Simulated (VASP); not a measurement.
# InP (I-4m2) in VASP: further runs, part 2 of 2

VASP 6.6.1. Earlier steps stand in the parts before.

### 3 Single point, r2SCAN, non-collinear spin, zero start, spin-orbit coupling

The input, POSCAR:

```
InP
1.0
    0.0000000000      2.8442368532      3.0689345821
    2.8442368532      0.0000000000      3.0689345821
    2.8442368532      2.8442368532      0.0000000000
In P
1 1
Direct
    0.0000000000      0.0000000000      0.0000000000
    0.2500000000      0.2500000000      0.2500000000
```

The input, INCAR.step1:

```
SYSTEM = InP
PREC = Accurate
ENCUT = 550
ISMEAR = 0
SIGMA = 0.01
LREAL = .FALSE.
LASPH = .TRUE.
NELM = 200
MAGMOM = 0 0 0 0 0 0
LSORBIT = .TRUE.
GGA_COMPAT = .FALSE.
NBANDS = 30
GGA = PE
ALGO = Normal
EDIFF = 1E-5
LWAVE = .TRUE.
LCHARG = .FALSE.
```

The input, INCAR.step2:

```
SYSTEM = InP
PREC = Accurate
ENCUT = 550
EDIFF = 1E-6
ISMEAR = 0
SIGMA = 0.01
LREAL = .FALSE.
LASPH = .TRUE.
NELM = 200
ALGO = Normal
ISIF = 2
LWAVE = .FALSE.
LCHARG = .TRUE.
MAGMOM = 0 0 0 0 0 0
LORBIT = 11
LSORBIT = .TRUE.
GGA_COMPAT = .FALSE.
LORBMOM = .TRUE.
METAGGA = R2SCAN
LMIXTAU = .TRUE.
LVHAR = .TRUE.
NBANDS = 30
ISTART = 1
```

The input, KPOINTS:

```
Automatic mesh
0
G
  8 8 8
  0 0 0
```

Potentials or basis: VASP PAW PBE potentials, release 64 (In_d, P).

Launch:

```console
> cat potpaw_PBE.64/In_d/POTCAR potpaw_PBE.64/P/POTCAR > POTCAR
> cp INCAR.step1 INCAR
> mpirun -np 1 vasp_ncl > vasp.out
> cp INCAR.step2 INCAR
> mpirun -np 1 vasp_ncl > vasp.out
```

OUTCAR:

```text
SYSTEM = InP
   PREC = Accurate
   ENCUT = 550
   EDIFF = 1E-6
   ISMEAR = 0
   LREAL = .FALSE.
   LASPH = .TRUE.
   NELM = 200
   ISIF = 2
   LORBIT = 11
   LSORBIT = .TRUE.
   METAGGA = R2SCAN
   ISTART = 1

 ion  position               nearest neighbor table
   1  0.000  0.000  0.000-   2 2.53   2 2.53   2 2.53   2 2.53
   2  0.250  0.250  0.250-   1 2.53   1 2.53   1 2.53   1 2.53

  LATTYP: Found a body centered tetragonal cell.
 ALAT       =     4.0223583324
 C/A-ratio  =     1.5259379342

  Lattice vectors:

 A1 = (  -2.8442368532,   0.0000000000,   3.0689345821)
 A2 = (   2.8442368532,   0.0000000000,   3.0689345821)
 A3 = (   0.0000000000,   2.8442368532,  -3.0689345821)

Analysis of symmetry for initial positions (statically):
=====================================================================
 Subroutine PRICEL returns:
 Original cell was already a primitive cell.

 Routine SETGRP: Setting up the symmetry group for a
 body centered tetragonal supercell.

 Subroutine GETGRP returns: Found  8 space group operations
 (whereof  8 operations were pure point group operations)
 out of a pool of 16 trial point group operations.

The static configuration has the point symmetry D_2d.

Analysis of symmetry for dynamics (positions and initial velocities):
=====================================================================
 Subroutine PRICEL returns:
 Original cell was already a primitive cell.

 Routine SETGRP: Setting up the symmetry group for a
 body centered tetragonal supercell.

 Subroutine GETGRP returns: Found  8 space group operations
 (whereof  8 operations were pure point group operations)
 out of a pool of 16 trial point group operations.

The dynamic configuration has the point symmetry D_2d.

Analysis of structural, dynamic, and magnetic symmetry:
=====================================================================
 Subroutine PRICEL returns:
 Original cell was already a primitive cell.

 Routine SETGRP: Setting up the symmetry group for a
 body centered tetragonal supercell.

 Subroutine GETGRP returns: Found  8 space group operations
 (whereof  8 operations were pure point group operations)
 out of a pool of 16 trial point group operations.

The overall configuration has the point symmetry D_2d.

 Subroutine INISYM returns: Found  8 space group operations
 (whereof  8 operations are pure point group operations),
 and found     1 'primitive' translations

----------------------------------------------------------------------------------------

                                     Primitive cell

  volume of cell :      49.6534

  direct lattice vectors                    reciprocal lattice vectors
     0.000000000  2.844236853  3.068934582    -0.175794080  0.175794080  0.162922991
     2.844236853  0.000000000  3.068934582     0.175794080 -0.175794080  0.162922991
[... 934 lines left out ...]

------------------------ aborting loop because EDIFF is reached ----------------------------------------

  FORCE on cell =-STRESS in cart. coord.  units (eV):
  Direction    XX          YY          ZZ          XY          YZ          ZX
  --------------------------------------------------------------------------------------
  -------------------------------------------------------------------------------------
  Total        1.1534147      1.1534147     -0.0593384      0.0000000      0.0000000      0.0000000
  in kB       37.2174769     37.2174769     -1.9146845      0.0000000      0.0000000      0.0000000
  external PRESSURE =      24.1734231 kB  Pullay stress =       0.0000000 kB

 VOLUME and BASIS-vectors are now :
 -----------------------------------------------------------------------------
  energy-cutoff  :      550.00
  volume of cell :       49.65
      direct lattice vectors                 reciprocal lattice vectors
     0.000000000  2.844236853  3.068934582    -0.175794080  0.175794080  0.162922991
     2.844236853  0.000000000  3.068934582     0.175794080 -0.175794080  0.162922991
     2.844236853  2.844236853  0.000000000     0.175794080  0.175794080 -0.162922991

 POSITION                                       TOTAL-FORCE (eV/Angst)
 -----------------------------------------------------------------------------------
      0.00000      0.00000      0.00000         0.000000      0.000000      0.000000
      1.42212      1.42212      1.53447        -0.000000     -0.000000     -0.000000
 -----------------------------------------------------------------------------------
    total drift:                               -0.000000     -0.000000      0.000000

  FREE ENERGIE OF THE ION-ELECTRON SYSTEM (eV)
  ---------------------------------------------------
  free  energy   TOTEN  =       -32.2882023400 eV

  energy  without entropy=      -32.2882023400  energy(sigma->0) =      -32.28820234

 orbital moment (x)

 # of ion     p       d       tot
 ----------------------------------------
  1        -0.000   0.000  -0.000
  2         0.000   0.000   0.000
 ----------------------------------------
           -0.000   0.000  -0.000

 orbital moment (y)

 # of ion     p       d       tot
 ----------------------------------------
  1         0.000   0.000   0.000
  2        -0.000   0.000  -0.000
 ----------------------------------------
            0.000   0.000   0.000

 orbital moment (z)

 # of ion     p       d       tot
 ----------------------------------------
  1         0.000  -0.000  -0.000
  2         0.000   0.000   0.000
 ----------------------------------------
            0.000  -0.000  -0.000

 Spin-Orbit-Coupling matrix elements

 Ion:    1  E_soc:     -0.0682121
 l=   1
     0.0000000    -0.0050630    -0.0050345
    -0.0050630     0.0000000    -0.0050630
    -0.0050345    -0.0050630     0.0000000
 l=   2
     0.0000000    -0.0012930     0.0000000    -0.0012930    -0.0050191
    -0.0012930     0.0000000    -0.0037664    -0.0012996    -0.0012540
     0.0000000    -0.0037664     0.0000000    -0.0037664     0.0000000
    -0.0012930    -0.0012996    -0.0037664     0.0000000    -0.0012540
    -0.0050191    -0.0012540     0.0000000    -0.0012540     0.0000000
 l=   3
     0.0000000     0.0000000     0.0000000     0.0000000     0.0000000     0.0000000     0.0000000
     0.0000000     0.0000000     0.0000000     0.0000000     0.0000000     0.0000000     0.0000000
     0.0000000     0.0000000     0.0000000     0.0000000     0.0000000     0.0000000     0.0000000
     0.0000000     0.0000000     0.0000000     0.0000000     0.0000000     0.0000000     0.0000000
     0.0000000     0.0000000     0.0000000     0.0000000     0.0000000     0.0000000     0.0000000
     0.0000000     0.0000000     0.0000000     0.0000000     0.0000000     0.0000000     0.0000000
     0.0000000     0.0000000     0.0000000     0.0000000     0.0000000     0.0000000     0.0000000

 Ion:    2  E_soc:     -0.0010335
 l=   1
     0.0000000    -0.0001690    -0.0001788
    -0.0001690     0.0000000    -0.0001690
    -0.0001788    -0.0001690     0.0000000
 l=   2
     0.0000000     0.0000000     0.0000000     0.0000000     0.0000000
     0.0000000     0.0000000     0.0000000     0.0000000     0.0000000
     0.0000000     0.0000000     0.0000000     0.0000000     0.0000000
     0.0000000     0.0000000     0.0000000     0.0000000     0.0000000
     0.0000000     0.0000000     0.0000000     0.0000000     0.0000000
 l=   3
     0.0000000     0.0000000     0.0000000     0.0000000     0.0000000     0.0000000     0.0000000
     0.0000000     0.0000000     0.0000000     0.0000000     0.0000000     0.0000000     0.0000000
     0.0000000     0.0000000     0.0000000     0.0000000     0.0000000     0.0000000     0.0000000
     0.0000000     0.0000000     0.0000000     0.0000000     0.0000000     0.0000000     0.0000000
     0.0000000     0.0000000     0.0000000     0.0000000     0.0000000     0.0000000     0.0000000
     0.0000000     0.0000000     0.0000000     0.0000000     0.0000000     0.0000000     0.0000000
     0.0000000     0.0000000     0.0000000     0.0000000     0.0000000     0.0000000     0.0000000

 total charge

# of ion       s       p       d       tot
------------------------------------------
    1        0.818   0.815   9.906  11.539
    2        1.017   1.525   0.000   2.541
--------------------------------------------------
tot          1.835   2.340   9.906  14.081

 magnetization (x)

# of ion       s       p       d       tot
------------------------------------------
    1        0.000   0.000  -0.000  -0.000
    2       -0.000  -0.000   0.000  -0.000
--------------------------------------------------
tot         -0.000  -0.000  -0.000  -0.000

 magnetization (y)

# of ion       s       p       d       tot
------------------------------------------
    1        0.000   0.000   0.000   0.000
    2        0.000   0.000   0.000   0.000
--------------------------------------------------
tot          0.000   0.000   0.000   0.000

 magnetization (z)

# of ion       s       p       d       tot
------------------------------------------
    1        0.000   0.000   0.000   0.000
    2       -0.000   0.000   0.000  -0.000
--------------------------------------------------
tot         -0.000   0.000   0.000   0.000
```

Wall time 22 min (1 thread of Intel Xeon 8259CL, shared host); peak memory 0.49 GiB.

Results:

- Free energy: -32.2882 eV
- Pressure: 2.4 GPa
- Net moment: 0.00 μB per cell
- Valence electrons inside the program's atomic spheres: In 11.54; P 2.54

Stress tensor (GPa, compression positive):
```
 3.72  0.00  0.00
 0.00  3.72  0.00
 0.00  0.00 -0.19
```

Moments on the atoms (μB; x, y, z):
```
In  0.00 0.00 0.00
P   0.00 0.00 0.00
```

Caveat: the PAW data sets were made with another functional, which shifts forces and pressure a little.
